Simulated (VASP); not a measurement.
# TlBr (Pm-3m) in VASP: settings compared, part 3 of 3

VASP 6.6.1.

## Step 5: Single point, PBE

File INCAR:

```
PREC = Accurate
ENCUT = 500
EDIFF = 1E-6
ISMEAR = 0
SIGMA = 0.025
LREAL = False
LASPH = True
NELM = 120
ALGO = Normal
ISIF = 2
LWAVE = False
LCHARG = False
GGA = PE
NBANDS = 17
GGA_COMPAT = False
```

File KPOINTS:

```
Automatic mesh
0
Gamma
  7 7 7
```

File POSCAR:

```
TlBr
1.0
    3.9800000000      0.0000000000      0.0000000000
    0.0000000000      3.9800000000      0.0000000000
    0.0000000000      0.0000000000      3.9800000000
Tl Br
1 1
Direct
    0.0000000000      0.0000000000      0.0000000000
    0.5000000000      0.5000000000      0.5000000000
```

Potentials or basis: VASP PAW PBE potentials, release 64 (Tl_d, Br).

Run with:

```console
> cat potpaw_PBE.64/Tl_d/POTCAR potpaw_PBE.64/Br/POTCAR > POTCAR
> mpirun -np 1 vasp_std > vasp.out
```

OUTCAR:

```text
PREC = Accurate
   ENCUT = 500
   EDIFF = 1E-6
   ISMEAR = 0
   LREAL = False
   LASPH = True
   NELM = 120
   ISIF = 2
   GGA = PE

 ion  position               nearest neighbor table
   1  0.000  0.000  0.000-   2 3.45   2 3.45   2 3.45   2 3.45   2 3.45   2 3.45   2 3.45   2 3.45

   2  0.500  0.500  0.500-   1 3.45   1 3.45   1 3.45   1 3.45   1 3.45   1 3.45   1 3.45   1 3.45

  LATTYP: Found a simple cubic cell.
 ALAT       =     3.9800000000

  Lattice vectors:

 A1 = (   3.9800000000,   0.0000000000,   0.0000000000)
 A2 = (   0.0000000000,   3.9800000000,   0.0000000000)
 A3 = (   0.0000000000,   0.0000000000,   3.9800000000)

Analysis of symmetry for initial positions (statically):
=====================================================================
 Subroutine PRICEL returns:
 Original cell was already a primitive cell.

 Routine SETGRP: Setting up the symmetry group for a
 simple cubic supercell.

 Subroutine GETGRP returns: Found 48 space group operations
 (whereof 48 operations were pure point group operations)
 out of a pool of 48 trial point group operations.

The static configuration has the point symmetry O_h .

Analysis of symmetry for dynamics (positions and initial velocities):
=====================================================================
 Subroutine PRICEL returns:
 Original cell was already a primitive cell.

 Routine SETGRP: Setting up the symmetry group for a
 simple cubic supercell.

 Subroutine GETGRP returns: Found 48 space group operations
 (whereof 48 operations were pure point group operations)
 out of a pool of 48 trial point group operations.

The dynamic configuration has the point symmetry O_h .

 Subroutine INISYM returns: Found 48 space group operations
 (whereof 48 operations are pure point group operations),
 and found     1 'primitive' translations

----------------------------------------------------------------------------------------

                                     Primitive cell

  volume of cell :      63.0448

  direct lattice vectors                    reciprocal lattice vectors
     3.980000000  0.000000000  0.000000000     0.251256281  0.000000000  0.000000000
     0.000000000  3.980000000  0.000000000     0.000000000  0.251256281  0.000000000
     0.000000000  0.000000000  3.980000000     0.000000000  0.000000000  0.251256281

  length of vectors
     3.980000000  3.980000000  3.980000000     0.251256281  0.251256281  0.251256281

  position of ions in fractional coordinates (direct lattice)
     0.000000000  0.000000000  0.000000000
     0.500000000  0.500000000  0.500000000

  ion indices of the primitive-cell ions
   primitive index   ion index
                 1           1
                 2           2

----------------------------------------------------------------------------------------

 KPOINTS: Automatic mesh

Automatic generation of k-mesh.
 Grid dimensions read from file:
 generate k-points for:    7    7    7

 Generating k-lattice:

  Cartesian coordinates                     Fractional coordinates (reciprocal lattice)
     0.035893754  0.000000000  0.000000000     0.142857143  0.000000000  0.000000000
     0.000000000  0.035893754  0.000000000     0.000000000  0.142857143  0.000000000
     0.000000000  0.000000000  0.035893754     0.000000000  0.000000000  0.142857143

  Length of vectors
     0.035893754  0.035893754  0.035893754

  Shift w.r.t. Gamma in fractional coordinates (k-lattice)
     0.000000000  0.000000000  0.000000000

 Subroutine IBZKPT returns following result:
 ===========================================

 Found     20 irreducible k-points:

 Following reciprocal coordinates:
            Coordinates               Weight
  0.000000  0.000000  0.000000      1.000000
  0.142857  0.000000  0.000000      6.000000
  0.285714  0.000000  0.000000      6.000000
  0.428571  0.000000  0.000000      6.000000
  0.142857  0.142857  0.000000     12.000000
  0.285714  0.142857  0.000000     24.000000
[... 12 lines left out ...]
  0.428571  0.428571  0.285714     24.000000
  0.428571  0.428571  0.428571      8.000000
   k-points           NKPTS =     20   k-points in BZ     NKDIM =     20   number of bands    NBANDS=     17
   number of dos      NEDOS =    301   number of ions     NIONS =      2
   total plane-waves  NPLWV =  27000
   dimension x,y,z NGX =    30 NGY =   30 NGZ =   30
   dimension x,y,z NGXF=    60 NGYF=   60 NGZF=   60
   ions per type =               1   1
   NGX,Y,Z   is equivalent  to a cutoff of  12.53, 12.53, 12.53 a.u.
   NGXF,Y,Z  is equivalent  to a cutoff of  25.06, 25.06, 25.06 a.u.
 SYSTEM =  unknown system
   PREC   = accura    normal or accurate (medium, high low for compatibility)
   ISTART =      0    job   : 0-new  1-cont  2-samecut
   ICHARG =      2    charge: 1-file 2-atom 10-const
   ISPIN  =      1    spin polarized calculation?
   LNONCOLLINEAR =      F non collinear calculations
   LSORBIT =      F    spin-orbit coupling
   LASPH  =      T    aspherical Exc in radial PAW
   ENCUT  =  500.0 eV  36.75 Ry    6.06 a.u.   7.26  7.26  7.26*2*pi/ulx,y,z
   NELM   =    120;   NELMIN=  2; NELMDL= -5     # of ELM steps
   EDIFF  = 0.1E-05   stopping-criterion for ELM
   LREAL  =      F    real-space projection
[... 7 lines left out ...]
   TEBEG  =    0.0;   TEEND  =   0.0 temperature during run
   PSTRESS=    0.0 pullay stress
   NELECT =      20.0000    total number of electrons
   NUPDOWN=      -1.0000    fix difference up-down
   EMIN   =  10.00;   EMAX   =-10.00  energy-range for DOS
   EFERMI =   0.00;   METHOD = LEGACY
   ISMEAR =     0;   SIGMA  =   0.03  broadening in eV -4-tet -1-fermi 0-gaus
   EFERMI_NEDOS =   21; number of points for ismear=-14 and -15
   IALGO  =     38    algorithm
   IMIX   =      4    mixing-type and parameters
     AMIX     =   0.40;   BMIX     =  1.00
     AMIX_MAG =   1.60;   BMIX_MAG =  1.00
  volume/ion in A,a.u.               =      31.52       212.72
  Fermi-wavevector in a.u.,A,eV,Ry     =   1.116525  2.109926 16.961403  1.246628
  Thomas-Fermi vector in A             =   2.253140
   LORBIT       =      0    0 simple, 1 ext, 2 COOP (PROOUT), +10 PAW based schemes
   GGA     = PE    functional components
   LHFCALC =     F    Hartree Fock is set to
   AEXX    =    0.0000 exact exchange contribution
   IVDW    =     0    specifies the selected vdW correction
   LEPSILON=     F    determine dielectric tensor
   LRPA    =     F    only Hartree local field effects (RPA)
 non-spin polarized calculation
 Gauss-broadening in eV      SIGMA  =   0.03
  energy-cutoff  :      500.00
  volume of cell :       63.04
 maximum number of plane-waves:      1614
 NGX is ok and might be reduce to    30
   NGX = 15   NGY = 15   NGZ = 15

 number of electron      20.0000005 magnetization

 Free energy of the ion-electron system (eV)
  ---------------------------------------------------
  ext. energy  EPLUGINS =         0.00000000
  ---------------------------------------------------
  free energy    TOTEN  =        -5.53277446 eV

  energy without entropy =       -5.53277446  energy(sigma->0) =       -5.53277446

 E-fermi :   2.3935     XC(G=0):  -8.9697

 val. band max:        2.2190857357   @ k =   0.4286   0.0000   0.0000
 cond. band min:       4.5174680511   @ k =   0.4286   0.0000   0.0000
 fundamental gap:      2.2983823154
 Fermi energy:         2.3935194299

 k-point     1 :       0.0000    0.0000    0.0000
  band No.  band energies     occupation
      1     -11.3529      2.00000
      2      -7.7221      2.00000
      3      -7.7221      2.00000
      4      -7.5455      2.00000
      5      -7.5455      2.00000
      6      -7.5455      2.00000
[... 9 lines left out ...]
     16      13.5402      0.00000
     17      15.8241      0.00000

 k-point     2 :       0.1429    0.0000    0.0000
  band No.  band energies     occupation
      1     -11.3106      2.00000
      2      -7.7202      2.00000
      3      -7.6973      2.00000
      4      -7.5570      2.00000
      5      -7.5570      2.00000
      6      -7.5445      2.00000
[... 9 lines left out ...]
     16      14.6310      0.00000
     17      15.5402      0.00000
[... 341 lines left out ...]
 k-point    20 :       0.4286    0.4286    0.4286
  band No.  band energies     occupation
      1     -10.8443      2.00000
      2      -7.6721      2.00000
      3      -7.6721      2.00000
      4      -7.6513      2.00000
      5      -7.5029      2.00000
      6      -7.5029      2.00000
[... 9 lines left out ...]
     16      14.7490      0.00000
     17      18.7625      0.00000

------------------------ aborting loop because EDIFF is reached ----------------------------------------

  FORCE on cell =-STRESS in cart. coord.  units (eV):
  Direction    XX          YY          ZZ          XY          YZ          ZX
  --------------------------------------------------------------------------------------
  -------------------------------------------------------------------------------------
  Total        0.4699215      0.4699215      0.4699215     -0.0000000      0.0000000      0.0000000
  in kB       11.9422647     11.9422647     11.9422647     -0.0000000      0.0000000      0.0000000
  external PRESSURE =      11.9422647 kB  Pullay stress =       0.0000000 kB

 VOLUME and BASIS-vectors are now :
 -----------------------------------------------------------------------------
  energy-cutoff  :      500.00
  volume of cell :       63.04
      direct lattice vectors                 reciprocal lattice vectors
     3.980000000  0.000000000  0.000000000     0.251256281  0.000000000  0.000000000
     0.000000000  3.980000000  0.000000000     0.000000000  0.251256281  0.000000000
     0.000000000  0.000000000  3.980000000     0.000000000  0.000000000  0.251256281

 POSITION                                       TOTAL-FORCE (eV/Angst)
 -----------------------------------------------------------------------------------
      0.00000      0.00000      0.00000         0.000000      0.000000      0.000000
      1.99000      1.99000      1.99000         0.000000      0.000000      0.000000
 -----------------------------------------------------------------------------------
    total drift:                                0.000000     -0.000000     -0.000000

  FREE ENERGIE OF THE ION-ELECTRON SYSTEM (eV)
  ---------------------------------------------------
  free  energy   TOTEN  =        -5.5327744613 eV

  energy  without entropy=       -5.5327744613  energy(sigma->0) =       -5.53277446
```

Run time: 27 s. Hardware: 1 thread of Intel Xeon 8259CL, shared host; peak memory 0.17 GiB.

What came out:

```yaml
Free_energy: -5.5328 eV
Pressure: 1.2 GPa
Band_gap_on_the_k_mesh: 2.30 eV
```

Caveat: spin-orbit coupling is left out, which moves the levels of the heavy elements; an odd mesh through Γ misses points on the zone boundary, where band edges can lie. As with any semilocal functional, this PBE gap is likely too small.

## Step 6: Single point, PBE

File INCAR:

```
SYSTEM = TlBr
PREC = Accurate
ENCUT = 500
EDIFF = 1E-6
ISMEAR = 0
SIGMA = 0.03
LREAL = .FALSE.
LASPH = .TRUE.
NELM = 120
ALGO = Normal
ISIF = 2
LWAVE = .FALSE.
LCHARG = .FALSE.
GGA = PE
NBANDS = 17
GGA_COMPAT = .FALSE.
```

File KPOINTS:

```
regular mesh
0
G
  7 7 7
  0 0 0
```

POSCAR is that of step 5.

Potentials or basis: VASP PAW PBE potentials, release 64 (Tl_d, Br).

Run with:

```console
> cat potpaw_PBE.64/Tl_d/POTCAR potpaw_PBE.64/Br/POTCAR > POTCAR
> mpirun -np 1 vasp_std > vasp.out
```

Run time: 26 s. Hardware: 1 thread of Intel Xeon 8259CL, shared host; peak memory 0.18 GiB.

It converged, with:

```yaml
Free_energy: -5.5328 eV
Pressure: 1.2 GPa
Band_gap_on_the_k_mesh: 2.30 eV
```

Levels at points of the mesh, in eV from the valence-band top:
| k point | band 6 | band 7 | band 8 | band 9 | band 10 | band 11 | band 12 | band 13 | band 14 | band 15 |
| --- | --- | --- | --- | --- | --- | --- | --- | --- | --- | --- |
| (0.00, 0.00, 0.00) | -9.76 | -4.49 | -1.14 | -1.14 | -1.14 | 7.18 | 7.18 | 7.39 | 7.39 | 7.39 |

Caveat: spin-orbit coupling is left out, which moves the levels of the heavy elements; an odd mesh through Γ misses points on the zone boundary, where band edges can lie. A hybrid or GW would open this gap; PBE tends to underestimate it.

## Step 7: Summary

```csv
level,cell,smearing,gap on the mesh (eV),pressure (GPa)
PBEsol+D4,"a = 3.978 Å, 2 atoms",fermi-dirac 0.05 eV,2.19,0.0
PBE,"a = 3.980 Å, 2 atoms",gaussian 0.015 eV,2.30,1.2
PBE,"a = 3.980 Å, 2 atoms",gaussian 0.029 eV,2.30,1.2
PBE,"a = 3.980 Å, 2 atoms",gaussian 0.025 eV,2.30,1.2
PBE,"a = 3.980 Å, 2 atoms",gaussian 0.03 eV,2.30,1.2
```

Alike in all rows: task single point; potentials or basis VASP PAW PBE potentials, release 64 (Tl_d, Br); no spin polarisation; k mesh 7 × 7 × 7; cutoff (eV) 500.

Caveats: spin-orbit coupling is left out, which moves the levels of the heavy elements; an odd mesh through Γ misses points on the zone boundary, where band edges can lie; the PAW data sets were made with another functional, which shifts forces and pressure a little (at least some runs).

Total energies depend on the potentials used, so only differences within one code and one set of settings carry meaning.
